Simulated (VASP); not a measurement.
# Mg (P-1) in VASP: single point with LDA

Aim: the single point of Mg with LDA.

Everything below comes from runs of VASP 6.6.1. Logs are shortened: lines on timing, memory, paths and dates and some standing lists are left out, and cuts for length are marked.

## (1) The cell of the first run

The typed cell holds 1 atom: a = 3.161 Å, b = 3.069 Å, c = 3.133 Å, α = 91.90°, β = 89.68°, γ = 122.05°.

## (2) Single point, LDA

The input, INCAR:

```
PREC     = Accurate       # precision mode
ENCUT    = 500            # plane-wave cutoff, eV
EDIFF    = 1E-6           # SCF threshold, eV
ISMEAR   = 1              # smearing method
SIGMA    = 0.1            # smearing width, eV
LREAL    = False          # projectors in reciprocal space
LASPH    = True           # aspherical terms in the spheres
NELM     = 120            # most SCF steps
ALGO     = Normal         # electronic algorithm
ISIF     = 2              # what is computed and relaxed
LWAVE    = False          # write WAVECAR
LCHARG   = False          # write CHGCAR
NBANDS   = 7              # bands
GGA_COMPAT= False        
ISYM     = -1
```

The input, KPOINTS:

```
explicit points
18
Reciprocal
  0.08333333   0.08333333   0.12500000 1
  0.08333333   0.08333333   0.62500000 1
  0.08333333   0.41666667   0.12500000 1
  0.08333333   0.41666667   0.62500000 1
  0.08333333   0.75000000   0.12500000 1
  0.08333333   0.75000000   0.62500000 1
  0.41666667   0.08333333   0.12500000 1
  0.41666667   0.08333333   0.62500000 1
  0.41666667   0.41666667   0.12500000 1
  0.41666667   0.41666667   0.62500000 1
  0.41666667   0.75000000   0.12500000 1
  0.41666667   0.75000000   0.62500000 1
  0.75000000   0.08333333   0.12500000 1
  0.75000000   0.08333333   0.62500000 1
  0.75000000   0.41666667   0.12500000 1
  0.75000000   0.41666667   0.62500000 1
  0.75000000   0.75000000   0.12500000 1
  0.75000000   0.75000000   0.62500000 1
```

The input, POSCAR:

```
Mg
1.0
    3.1604059131     -0.0283993129      0.0086710885
   -1.6047974830      2.6150884164     -0.0517949144
    0.0086555610     -0.0547032264      3.1328300102
Mg
1
Direct
    0.0000000000      0.0000000000      0.0000000000
```

Potentials or basis: VASP PAW LDA potentials, release 64 (Mg).

On the command line:

```bash
cat potpaw_LDA.64/Mg/POTCAR > POTCAR
mpirun -np 1 vasp_std > vasp.out
```

OUTCAR:

```text
PREC = Accurate
   ENCUT = 500
   EDIFF = 1E-6
   ISMEAR = 1
   LREAL = False
   LASPH = True
   NELM = 120
   ISIF = 2
   ISYM = -1

 ion  position               nearest neighbor table
   1  0.000  0.000  0.000-

IMPORTANT INFORMATION: All symmetrisations will be switched off!
NOSYMM: (Re-)initialisation of all symmetry stuff for point group C_1.

----------------------------------------------------------------------------------------

                                     Primitive cell

  volume of cell :      25.7409

  direct lattice vectors                    reciprocal lattice vectors
     3.160405913 -0.028399313  0.008671089     0.318163038  0.195296777  0.002531093
    -1.604797483  2.615088416 -0.051794914     0.003437952  0.384638847  0.006706789
     0.008655561 -0.054703226  3.132830010    -0.000823776  0.005818669  0.319304088

  length of vectors
     3.160545403  3.068671553  3.133319523     0.373329555  0.384712676  0.319358163

  position of ions in fractional coordinates (direct lattice)
     0.000000000  0.000000000  0.000000000

  ion indices of the primitive-cell ions
   primitive index   ion index
                 1           1

----------------------------------------------------------------------------------------

 KPOINTS: explicit points

Read explicit list of k-points.

 Found     18 k-points:

 Following reciprocal coordinates:
            Coordinates               Weight
  0.083333  0.083333  0.125000      0.055556
  0.083333  0.083333  0.625000      0.055556
  0.083333  0.416667  0.125000      0.055556
  0.083333  0.416667  0.625000      0.055556
  0.083333  0.750000  0.125000      0.055556
  0.083333  0.750000  0.625000      0.055556
[... 10 lines left out ...]
  0.750000  0.750000  0.125000      0.055556
  0.750000  0.750000  0.625000      0.055556
   k-points           NKPTS =     18   k-points in BZ     NKDIM =     18   number of bands    NBANDS=      7
   number of dos      NEDOS =    301   number of ions     NIONS =      1
   total plane-waves  NPLWV =  13824
   dimension x,y,z NGX =    24 NGY =   24 NGZ =   24
   dimension x,y,z NGXF=    48 NGYF=   48 NGZF=   48
   ions per type =               1
   NGX,Y,Z   is equivalent  to a cutoff of  12.62, 13.00, 12.73 a.u.
   NGXF,Y,Z  is equivalent  to a cutoff of  25.25, 26.00, 25.47 a.u.
 SYSTEM =  unknown system
   PREC   = accura    normal or accurate (medium, high low for compatibility)
   ISTART =      0    job   : 0-new  1-cont  2-samecut
   ICHARG =      2    charge: 1-file 2-atom 10-const
   ISPIN  =      1    spin polarized calculation?
   LNONCOLLINEAR =      F non collinear calculations
   LSORBIT =      F    spin-orbit coupling
   LASPH  =      T    aspherical Exc in radial PAW
   ENCUT  =  500.0 eV  36.75 Ry    6.06 a.u.   5.76  5.59  5.71*2*pi/ulx,y,z
   NELM   =    120;   NELMIN=  2; NELMDL= -5     # of ELM steps
   EDIFF  = 0.1E-05   stopping-criterion for ELM
   LREAL  =      F    real-space projection
   EDIFFG = 0.1E-04   stopping-criterion for IOM
   NSW    =      0    number of steps for IOM
   IBRION =     -1    ionic relax: 0-MD 1-quasi-New 2-CG
   NFREE  =      0    steps in history (QN), initial steepest desc. (CG)
   ISIF   =      2    stress and relaxation
   ISYM   =     -1    0-nonsym 1-usesym 2-fastsym
   POTIM  = 0.5000    time-step for ionic-motion
   TEBEG  =    0.0;   TEEND  =   0.0 temperature during run
   PSTRESS=    0.0 pullay stress
   NELECT =       2.0000    total number of electrons
   NUPDOWN=      -1.0000    fix difference up-down
   EMIN   =  10.00;   EMAX   =-10.00  energy-range for DOS
   EFERMI =   0.00;   METHOD = LEGACY
   ISMEAR =     1;   SIGMA  =   0.10  broadening in eV -4-tet -1-fermi 0-gaus
   EFERMI_NEDOS =   21; number of points for ismear=-14 and -15
   IALGO  =     38    algorithm
   IMIX   =      4    mixing-type and parameters
     AMIX     =   0.40;   BMIX     =  1.00
     AMIX_MAG =   1.60;   BMIX_MAG =  1.00
  volume/ion in A,a.u.               =      25.74       173.71
  Fermi-wavevector in a.u.,A,eV,Ry     =   0.698571  1.320107  6.639658  0.488001
  Thomas-Fermi vector in A             =   1.782211
   LORBIT       =      0    0 simple, 1 ext, 2 COOP (PROOUT), +10 PAW based schemes
   GGA     = CA    functional components
   LHFCALC =     F    Hartree Fock is set to
   AEXX    =    0.0000 exact exchange contribution
   IVDW    =     0    specifies the selected vdW correction
   LEPSILON=     F    determine dielectric tensor
   LRPA    =     F    only Hartree local field effects (RPA)
 non-spin polarized calculation
 Methfessel and Paxton  Order N= 1 SIGMA  =   0.10
  energy-cutoff  :      500.00
  volume of cell :       25.74
 maximum number of plane-waves:       663
 NGX is ok and might be reduce to    24

 number of electron       2.0000000 magnetization

 Free energy of the ion-electron system (eV)
  ---------------------------------------------------
  ext. energy  EPLUGINS =         0.00000000
  ---------------------------------------------------
  free energy    TOTEN  =        -1.41485102 eV

  energy without entropy =       -1.41353394  energy(sigma->0) =       -1.41441199

 E-fermi :   1.8095     XC(G=0):  -8.2821

 val. band max:        1.7928793477   @ k =   0.4167   0.0833   0.6250
 cond. band min:       1.8328132479   @ k =   0.0833   0.0833   0.6250
 fundamental gap:      0.0399339002
 Fermi energy:         1.8094850885

 k-point     1 :       0.0833    0.0833    0.1250
  band No.  band energies     occupation
      1      -3.8520      2.00000
      2       6.7904      0.00000
      3      10.7385      0.00000
      4      11.6163      0.00000
      5      13.6642      0.00000
      6      15.2704      0.00000
      7      16.5036      0.00000

 k-point     2 :       0.0833    0.0833    0.6250
  band No.  band energies     occupation
      1      -2.0725      2.00000
      2       1.8328      0.61682
      3      12.4430      0.00000
      4      13.6863      0.00000
      5      15.3056      0.00000
      6      16.1429      0.00000
      7      17.4280      0.00000

 k-point     3 :       0.0833    0.4167    0.1250
  band No.  band energies     occupation
      1       0.4067      2.00000
      2       2.0303     -0.00772
      3       7.6255      0.00000
      4      10.6454      0.00000
      5      12.1575      0.00000
      6      14.2804      0.00000
      7      18.1855      0.00000

 k-point     4 :       0.0833    0.4167    0.6250
  band No.  band energies     occupation
      1       1.8909      0.01273
      2       4.0589      0.00000
      3       6.2356      0.00000
      4       7.0269      0.00000
      5      10.0239      0.00000
      6      13.3537      0.00000
      7      14.7446      0.00000

 k-point     5 :       0.0833    0.7500    0.1250
  band No.  band energies     occupation
      1      -3.3110      2.00000
      2       7.4395      0.00000
      3       9.0095      0.00000
      4       9.9385      0.00000
      5      13.5679      0.00000
      6      15.5577      0.00000
      7      17.9284      0.00000

 k-point     6 :       0.0833    0.7500    0.6250
  band No.  band energies     occupation
      1      -1.3310      2.00000
      2       2.1330     -0.00005
      3      10.2174      0.00000
      4      11.0824      0.00000
      5      14.5708      0.00000
      6      15.1206      0.00000
      7      16.8317      0.00000

 k-point     7 :       0.4167    0.0833    0.1250
  band No.  band energies     occupation
      1       0.1829      2.00000
      2       1.6597      2.05553
      3       8.2083      0.00000
      4      10.8580      0.00000
      5      12.2738      0.00000
      6      14.2966      0.00000
      7      18.8474      0.00000

 k-point     8 :       0.4167    0.0833    0.6250
  band No.  band energies     occupation
      1       1.7929      1.27681
      2       3.4683     -0.00000
      3       5.9123      0.00000
      4       6.9922      0.00000
      5      11.0902      0.00000
      6      13.6029      0.00000
      7      15.2037      0.00000

 k-point     9 :       0.4167    0.4167    0.1250
  band No.  band energies     occupation
      1       0.9160      2.00000
      2       1.1571      2.00000
      3       6.6438      0.00000
      4      11.6851      0.00000
      5      12.4759      0.00000
      6      16.3136      0.00000
      7      16.7435      0.00000

 k-point    10 :       0.4167    0.4167    0.6250
  band No.  band energies     occupation
      1       2.5388     -0.00000
      2       3.1587     -0.00000
      3       6.0991      0.00000
      4       6.5913      0.00000
      5       8.9467      0.00000
      6      12.7189      0.00000
      7      18.9263      0.00000

 k-point    11 :       0.4167    0.7500    0.1250
  band No.  band energies     occupation
      1      -1.7368      2.00000
      2       4.8973      0.00000
      3       6.7652      0.00000
      4       9.6449      0.00000
      5      14.9323      0.00000
      6      15.8642      0.00000
      7      17.9597      0.00000

 k-point    12 :       0.4167    0.7500    0.6250
  band No.  band energies     occupation
      1       0.1371      2.00000
      2       3.6369     -0.00000
      3       6.4579      0.00000
      4       9.0011      0.00000
      5      11.1652      0.00000
      6      12.3398      0.00000
      7      18.9454      0.00000

 k-point    13 :       0.7500    0.0833    0.1250
  band No.  band energies     occupation
      1      -3.3491      2.00000
      2       7.1507      0.00000
      3       8.4949      0.00000
      4       9.9698      0.00000
      5      14.2565      0.00000
      6      16.3515      0.00000
      7      18.6835      0.00000

 k-point    14 :       0.7500    0.0833    0.6250
  band No.  band energies     occupation
      1      -1.4961      2.00000
      2       2.2224     -0.00000
      3       9.8250      0.00000
      4      11.6932      0.00000
      5      14.1722      0.00000
      6      14.7257      0.00000
      7      17.3201      0.00000

 k-point    15 :       0.7500    0.4167    0.1250
  band No.  band energies     occupation
      1      -1.5322      2.00000
      2       4.5358      0.00000
      3       6.9942      0.00000
      4       9.3844      0.00000
      5      15.2636      0.00000
      6      16.3655      0.00000
      7      17.7064      0.00000

 k-point    16 :       0.7500    0.4167    0.6250
  band No.  band energies     occupation
      1       0.0833      2.00000
      2       4.0642      0.00000
      3       6.6056      0.00000
      4       9.0411      0.00000
      5      10.6592      0.00000
      6      12.4729      0.00000
      7      18.5775      0.00000

 k-point    17 :       0.7500    0.7500    0.1250
  band No.  band energies     occupation
      1      -0.3409      2.00000
      2       4.1685      0.00000
      3       4.9476      0.00000
      4      11.0621      0.00000
      5      14.7086      0.00000
      6      14.9566      0.00000
      7      16.6806      0.00000

 k-point    18 :       0.7500    0.7500    0.6250
  band No.  band energies     occupation
      1       1.6492      2.04588
      2       4.6201      0.00000
      3       5.7960      0.00000
      4       6.9243      0.00000
      5      10.0163      0.00000
      6      11.0370      0.00000
      7      19.4932      0.00000

------------------------ aborting loop because EDIFF is reached ----------------------------------------

  FORCE on cell =-STRESS in cart. coord.  units (eV):
  Direction    XX          YY          ZZ          XY          YZ          ZX
  --------------------------------------------------------------------------------------
  -------------------------------------------------------------------------------------
  Total        0.6577154      0.1444114     -1.2791956      0.7058092      0.2952937     -0.2312458
  in kB       40.9378765      8.9885335    -79.6203839     43.9313561     18.3798301    -14.3933239
  external PRESSURE =      -9.8979913 kB  Pullay stress =       0.0000000 kB

 VOLUME and BASIS-vectors are now :
 -----------------------------------------------------------------------------
  energy-cutoff  :      500.00
  volume of cell :       25.74
      direct lattice vectors                 reciprocal lattice vectors
     3.160405913 -0.028399313  0.008671089     0.318163038  0.195296777  0.002531093
    -1.604797483  2.615088416 -0.051794914     0.003437952  0.384638847  0.006706789
     0.008655561 -0.054703226  3.132830010    -0.000823776  0.005818669  0.319304088

 POSITION                                       TOTAL-FORCE (eV/Angst)
 -----------------------------------------------------------------------------------
      0.00000      0.00000      0.00000         0.000000     -0.000000     -0.000000
 -----------------------------------------------------------------------------------
    total drift:                                0.000000     -0.000000     -0.000000

  FREE ENERGIE OF THE ION-ELECTRON SYSTEM (eV)
  ---------------------------------------------------
  free  energy   TOTEN  =        -1.4148510164 eV

  energy  without entropy=       -1.4135339418  energy(sigma->0) =       -1.41441199
```

Wall time 4.3 s (1 thread of Intel Xeon 8259CL, shared host); peak memory 0.12 GiB.

What came out:

| Item | Value |
| --- | --- |
| Free energy | -1.4149 eV |
| Pressure | -1.0 GPa |
| Band gap on the k mesh | zero (bands 1 and 2 overlap by 1.38 eV) |

Levels at points of the mesh, in eV from the Fermi level:
```tsv
k point	band 1	band 2	band 3	band 4	band 5
(0.08, 0.08, 0.12)	-5.66	4.98	8.93	9.81	11.85
```

Caveat: the stress differs along the axes, from -8 to 4 GPa.

The gap in the log of VASP goes by the Fermi energy; the results here count the filled bands.